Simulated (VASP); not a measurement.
# MoW3 (P4/mmm) in VASP: single point with r2SCAN

Aim: the single point of MoW3 with r2SCAN.

Program: VASP 6.6.1. These are calculated values, not measurements. Logs are shortened: lines on timing, memory, paths and dates and some standing lists are left out, and cuts for length are marked.

### 1 The cell of the first run

It takes space group P4/mmm (No. 123, tetragonal). The conventional cell has a = 4.495 Å, b = 4.495 Å, c = 3.177 Å, α = 90.00°, β = 90.00°, γ = 90.00°. Mo (site symmetry 4/mmm) has 12 W at 2.75 to 3.18 Å and 2 Mo at 3.18 Å within 3.6 Å. Within 3.6 Å of W (site symmetry mmm) lie 4 Mo at 2.75 Å and 10 W at 2.75 to 3.18 Å. Within 3.6 Å of W (site symmetry 4/mmm) lie 10 W at 2.75 to 3.18 Å and 4 Mo at 3.18 Å.

### 2 Single point, r2SCAN

Contents of POSCAR:

```
MoW3
1.0
    4.4954007887      0.0000000000      0.0000000000
    0.0000000000      4.4954007887      0.0000000000
    0.0000000000      0.0000000000      3.1766378747
Mo W
1 3
Direct
    0.0000000000      0.0000000000      0.5000000000
    0.0000000000      0.5000000000      0.0000000000
    0.5000000000      0.5000000000      0.5000000000
    0.5000000000      0.0000000000      0.0000000000
```

Contents of INCAR.step1:

```
SYSTEM = MoW3
ALGO = Normal ; EDIFF = 1E-4
ENCUT = 520 ; GGA = PE
ISMEAR = 0 ; LASPH = .TRUE.
LCHARG = .FALSE. ; LREAL = .FALSE.
LWAVE = .TRUE. ; NBANDS = 36
NELM = 100 ; PREC = Accurate
SIGMA = 0.1
```

Contents of INCAR.step2:

```
SYSTEM = MoW3
ALGO = Normal ; EDIFF = 1E-6
ENCUT = 520 ; ISIF = 2
ISMEAR = 0 ; ISTART = 1
LASPH = .TRUE. ; LCHARG = .TRUE.
LELF = .TRUE. ; LMIXTAU = .TRUE.
LREAL = .FALSE. ; LVHAR = .TRUE.
LWAVE = .FALSE. ; METAGGA = R2SCAN
NBANDS = 36 ; NELM = 100
PREC = Accurate ; SIGMA = 0.1
```

Contents of KPOINTS:

```
k-points
0
G
  10 10 14
  0 0 0
```

Potentials or basis: VASP PAW PBE potentials, release 64 (Mo_sv, W_sv).

Run with:

```console
cat potpaw_PBE.64/Mo_sv/POTCAR potpaw_PBE.64/W_sv/POTCAR > POTCAR
cp INCAR.step1 INCAR
mpirun -np 1 vasp_std > vasp.out
cp INCAR.step2 INCAR
mpirun -np 1 vasp_std > vasp.out
```

OUTCAR:

```text
SYSTEM = MoW3
   EDIFF = 1E-6
   ENCUT = 520
   ISIF = 2
   ISMEAR = 0
   ISTART = 1
   LASPH = .TRUE.
   LREAL = .FALSE.
   METAGGA = R2SCAN
   NELM = 100
   PREC = Accurate

 ion  position               nearest neighbor table
   1  0.000  0.000  0.500-   2 2.75   4 2.75   2 2.75   4 2.75   2 2.75   2 2.75   4 2.75   4 2.75
                             3 3.18   3 3.18   3 3.18   3 3.18
   2  0.000  0.500  0.000-   1 2.75   3 2.75   1 2.75   3 2.75   1 2.75   1 2.75   3 2.75   3 2.75
                             4 3.18   4 3.18   4 3.18   4 3.18
   3  0.500  0.500  0.500-   2 2.75   4 2.75   2 2.75   4 2.75   4 2.75   4 2.75   2 2.75   2 2.75
                             1 3.18   1 3.18   1 3.18   1 3.18
   4  0.500  0.000  0.000-   1 2.75   3 2.75   1 2.75   3 2.75   3 2.75   3 2.75   1 2.75   1 2.75
                             2 3.18   2 3.18   2 3.18   2 3.18

  LATTYP: Found a simple tetragonal cell.
 ALAT       =     4.4954007887
 C/A-ratio  =     0.7066417488

  Lattice vectors:

 A1 = (   4.4954007887,   0.0000000000,   0.0000000000)
 A2 = (   0.0000000000,   4.4954007887,   0.0000000000)
 A3 = (   0.0000000000,   0.0000000000,   3.1766378747)

Analysis of symmetry for initial positions (statically):
=====================================================================
 Subroutine PRICEL returns:
 Original cell was already a primitive cell.

 Routine SETGRP: Setting up the symmetry group for a
 simple tetragonal supercell.

 Subroutine GETGRP returns: Found 16 space group operations
 (whereof 16 operations were pure point group operations)
 out of a pool of 16 trial point group operations.

The static configuration has the point symmetry D_4h.

Analysis of symmetry for dynamics (positions and initial velocities):
=====================================================================
 Subroutine PRICEL returns:
 Original cell was already a primitive cell.

 Routine SETGRP: Setting up the symmetry group for a
 simple tetragonal supercell.

 Subroutine GETGRP returns: Found 16 space group operations
 (whereof 16 operations were pure point group operations)
 out of a pool of 16 trial point group operations.

The dynamic configuration has the point symmetry D_4h.

 Subroutine INISYM returns: Found 16 space group operations
 (whereof 16 operations are pure point group operations),
 and found     1 'primitive' translations

----------------------------------------------------------------------------------------

                                     Primitive cell

  volume of cell :      64.1955

  direct lattice vectors                    reciprocal lattice vectors
     4.495400789  0.000000000  0.000000000     0.222449576  0.000000000  0.000000000
     0.000000000  4.495400789  0.000000000     0.000000000  0.222449576  0.000000000
     0.000000000  0.000000000  3.176637875     0.000000000  0.000000000  0.314798236

  length of vectors
     4.495400789  4.495400789  3.176637875     0.222449576  0.222449576  0.314798236

  position of ions in fractional coordinates (direct lattice)
     0.000000000  0.000000000  0.500000000
     0.000000000  0.500000000  0.000000000
     0.500000000  0.500000000  0.500000000
     0.500000000  0.000000000  0.000000000

  ion indices of the primitive-cell ions
   primitive index   ion index
                 1           1
                 2           2
                 3           3
                 4           4

----------------------------------------------------------------------------------------

 KPOINTS: k-points

Automatic generation of k-mesh.
 Grid dimensions read from file:
 generate k-points for:   10   10   14

 Generating k-lattice:

  Cartesian coordinates                     Fractional coordinates (reciprocal lattice)
     0.022244958  0.000000000  0.000000000     0.100000000  0.000000000  0.000000000
     0.000000000  0.022244958  0.000000000     0.000000000  0.100000000  0.000000000
     0.000000000  0.000000000  0.022485588     0.000000000  0.000000000  0.071428571

  Length of vectors
     0.022244958  0.022244958  0.022485588

  Shift w.r.t. Gamma in fractional coordinates (k-lattice)
     0.000000000  0.000000000  0.000000000

 Subroutine IBZKPT returns following result:
 ===========================================

 Found    168 irreducible k-points:

 Following reciprocal coordinates:
            Coordinates               Weight
  0.000000  0.000000  0.000000      1.000000
  0.100000  0.000000  0.000000      4.000000
  0.200000  0.000000  0.000000      4.000000
  0.300000  0.000000  0.000000      4.000000
  0.400000  0.000000  0.000000      4.000000
  0.500000  0.000000  0.000000      2.000000
[... 16 lines left out ...]
  0.100000  0.000000  0.071429      8.000000
  0.200000  0.000000  0.071429      8.000000
 [... further k-points ...]
   k-points           NKPTS =    168   k-points in BZ     NKDIM =    168   number of bands    NBANDS=     36
   number of dos      NEDOS =    301   number of ions     NIONS =      4
   total plane-waves  NPLWV =  31104
   dimension x,y,z NGX =    36 NGY =   36 NGZ =   24
   dimension x,y,z NGXF=    72 NGYF=   72 NGZF=   48
   ions per type =               1   3
   NGX,Y,Z   is equivalent  to a cutoff of  13.31, 13.31, 12.56 a.u.
   NGXF,Y,Z  is equivalent  to a cutoff of  26.63, 26.63, 25.12 a.u.
 SYSTEM =  MoW3
   PREC   = accura    normal or accurate (medium, high low for compatibility)
   ISTART =      1    job   : 0-new  1-cont  2-samecut
   ICHARG =      0    charge: 1-file 2-atom 10-const
   ISPIN  =      1    spin polarized calculation?
   LNONCOLLINEAR =      F non collinear calculations
   LSORBIT =      F    spin-orbit coupling
   LASPH  =      T    aspherical Exc in radial PAW
   ENCUT  =  520.0 eV  38.22 Ry    6.18 a.u.   8.36  8.36  5.91*2*pi/ulx,y,z
   NELM   =    100;   NELMIN=  2; NELMDL=  0     # of ELM steps
   EDIFF  = 0.1E-05   stopping-criterion for ELM
   LREAL  =      F    real-space projection
   EDIFFG = 0.1E-04   stopping-criterion for IOM
   NSW    =      0    number of steps for IOM
   IBRION =     -1    ionic relax: 0-MD 1-quasi-New 2-CG
   NFREE  =      0    steps in history (QN), initial steepest desc. (CG)
   ISIF   =      2    stress and relaxation
   ISYM   =      2    0-nonsym 1-usesym 2-fastsym
   POTIM  = 0.5000    time-step for ionic-motion
   TEBEG  =    0.0;   TEEND  =   0.0 temperature during run
   PSTRESS=    0.0 pullay stress
   NELECT =      56.0000    total number of electrons
   NUPDOWN=      -1.0000    fix difference up-down
   EMIN   =  10.00;   EMAX   =-10.00  energy-range for DOS
   EFERMI =   0.00;   METHOD = LEGACY
   ISMEAR =     0;   SIGMA  =   0.10  broadening in eV -4-tet -1-fermi 0-gaus
   EFERMI_NEDOS =   21; number of points for ismear=-14 and -15
   IALGO  =     38    algorithm
   IMIX   =      4    mixing-type and parameters
     AMIX     =   0.40;   BMIX     =  1.00
     AMIX_MAG =   1.60;   BMIX_MAG =  1.00
  volume/ion in A,a.u.               =      16.05       108.30
  Fermi-wavevector in a.u.,A,eV,Ry     =   1.564237  2.955980 33.291260  2.446839
  Thomas-Fermi vector in A             =   2.666891
   LORBIT       =      0    0 simple, 1 ext, 2 COOP (PROOUT), +10 PAW based schemes
   METAGGA = R2SCAN    functional components
   LHFCALC =     F    Hartree Fock is set to
   AEXX    =    0.0000 exact exchange contribution
   IVDW    =     0    specifies the selected vdW correction
   LEPSILON=     F    determine dielectric tensor
   LRPA    =     F    only Hartree local field effects (RPA)
 non-spin polarized calculation
 Gauss-broadening in eV      SIGMA  =   0.10
  energy-cutoff  :      520.00
  volume of cell :       64.20
 maximum number of plane-waves:      1764
 NGX is ok and might be reduce to    36

 number of electron      55.9999996 magnetization

 Free energy of the ion-electron system (eV)
  ---------------------------------------------------
  ext. energy  EPLUGINS =         0.00000000
  ---------------------------------------------------
  free energy    TOTEN  =      -180.14418500 eV

  energy without entropy =     -180.13549759  energy(sigma->0) =     -180.13984129

 E-fermi :  11.3519     XC(G=0): -14.7794

 val. band max:       11.3516641971   @ k =   0.3000   0.2000   0.1429
 cond. band min:      11.3620057008   @ k =   0.0000   0.0000   0.2857
 fundamental gap:      0.0103415037
 Fermi energy:        11.3518781203

 k-point     1 :       0.0000    0.0000    0.0000
  band No.  band energies     occupation
      1     -64.7417      2.00000
      2     -64.6799      2.00000
      3     -64.5161      2.00000
      4     -51.6041      2.00000
      5     -28.8096      2.00000
      6     -28.8096      2.00000
[... 28 lines left out ...]
     35      16.1567      0.00000
     36      16.1581      0.00000

 k-point     2 :       0.1000    0.0000    0.0000
  band No.  band energies     occupation
      1     -64.7397      2.00000
      2     -64.6803      2.00000
      3     -64.5177      2.00000
      4     -51.6043      2.00000
      5     -28.8047      2.00000
      6     -28.7832      2.00000
[... 28 lines left out ...]
     35      15.5970      0.00000
     36      15.7582      0.00000

 k-point     3 :       0.2000    0.0000    0.0000
  band No.  band energies     occupation
      1     -64.7340      2.00000
      2     -64.6818      2.00000
      3     -64.5219      2.00000
      4     -51.6047      2.00000
      5     -28.7912      2.00000
      6     -28.7066      2.00000
[... 28 lines left out ...]
     35      14.6155      0.00000
     36      16.0908      0.00000

 k-point     4 :       0.3000    0.0000    0.0000
  band No.  band energies     occupation
      1     -64.7260      2.00000
      2     -64.6845      2.00000
      3     -64.5273      2.00000
      4     -51.6051      2.00000
      5     -28.7733      2.00000
      6     -28.5877      2.00000
[... 28 lines left out ...]
     35      14.2824      0.00000
     36      15.0181      0.00000

 k-point     5 :       0.4000    0.0000    0.0000
  band No.  band energies     occupation
      1     -64.7181      2.00000
      2     -64.6879      2.00000
      3     -64.5319      2.00000
      4     -51.6055      2.00000
      5     -28.7577      2.00000
      6     -28.4425      2.00000
[... 655 lines left out ...]
 k-point    22 :       0.0000    0.0000    0.0714
  band No.  band energies     occupation
      1     -64.7395      2.00000
      2     -64.6793      2.00000
      3     -64.5173      2.00000
      4     -51.6032      2.00000
      5     -28.7952      2.00000
      6     -28.7952      2.00000
[... 28 lines left out ...]
     35      15.7143      0.00000
     36      15.7143      0.00000

 k-point    23 :       0.1000    0.0000    0.0714
  band No.  band energies     occupation
      1     -64.7375      2.00000
      2     -64.6798      2.00000
      3     -64.5188      2.00000
      4     -51.6033      2.00000
      5     -28.7903      2.00000
      6     -28.7713      2.00000
[... 28 lines left out ...]
     35      15.0200      0.00000
     36      15.7401      0.00000

 k-point    24 :       0.2000    0.0000    0.0714
  band No.  band energies     occupation
      1     -64.7320      2.00000
      2     -64.6813      2.00000
      3     -64.5229      2.00000
      4     -51.6037      2.00000
      5     -28.7769      2.00000
      6     -28.7021      2.00000
[... 28 lines left out ...]
     35      15.2658      0.00000
     36      15.6163      0.00000

 [... further k-points ...]

------------------------ aborting loop because EDIFF is reached ----------------------------------------

  FORCE on cell =-STRESS in cart. coord.  units (eV):
  Direction    XX          YY          ZZ          XY          YZ          ZX
  --------------------------------------------------------------------------------------
  -------------------------------------------------------------------------------------
  Total       -1.0960338     -1.0960338     -1.1159659      0.0000000      0.0000000      0.0000000
  in kB      -27.3545767    -27.3545767    -27.8520364      0.0000000      0.0000000      0.0000000
  external PRESSURE =     -27.5203966 kB  Pullay stress =       0.0000000 kB

 VOLUME and BASIS-vectors are now :
 -----------------------------------------------------------------------------
  energy-cutoff  :      520.00
  volume of cell :       64.20
      direct lattice vectors                 reciprocal lattice vectors
     4.495400789  0.000000000  0.000000000     0.222449576  0.000000000  0.000000000
     0.000000000  4.495400789  0.000000000     0.000000000  0.222449576  0.000000000
     0.000000000  0.000000000  3.176637875     0.000000000  0.000000000  0.314798236

 POSITION                                       TOTAL-FORCE (eV/Angst)
 -----------------------------------------------------------------------------------
      0.00000      0.00000      1.58832         0.000000      0.000000      0.000000
      0.00000      2.24770      0.00000         0.000000      0.000000      0.000000
      2.24770      2.24770      1.58832         0.000000      0.000000      0.000000
      2.24770      0.00000      0.00000         0.000000      0.000000      0.000000
 -----------------------------------------------------------------------------------
    total drift:                                0.000000      0.000000     -0.000000

  FREE ENERGIE OF THE ION-ELECTRON SYSTEM (eV)
  ---------------------------------------------------
  free  energy   TOTEN  =      -180.1441850018 eV

  energy  without entropy=     -180.1354975871  energy(sigma->0) =     -180.13984129
```

Wall time 11 min (1 thread of Intel Xeon Platinum 8488C (Sapphire Rapids), shared host); peak memory 0.42 GiB.

What came out:

```yaml
Free_energy: -180.1442 eV
Pressure: -2.8 GPa
Band_gap_on_the_k_mesh: zero (bands 28 and 29 overlap by 1.49 eV)
```

Caveat: the PAW data sets were made with another functional, which shifts forces and pressure a little; spin-orbit coupling is left out, which moves the levels of the heavy elements.
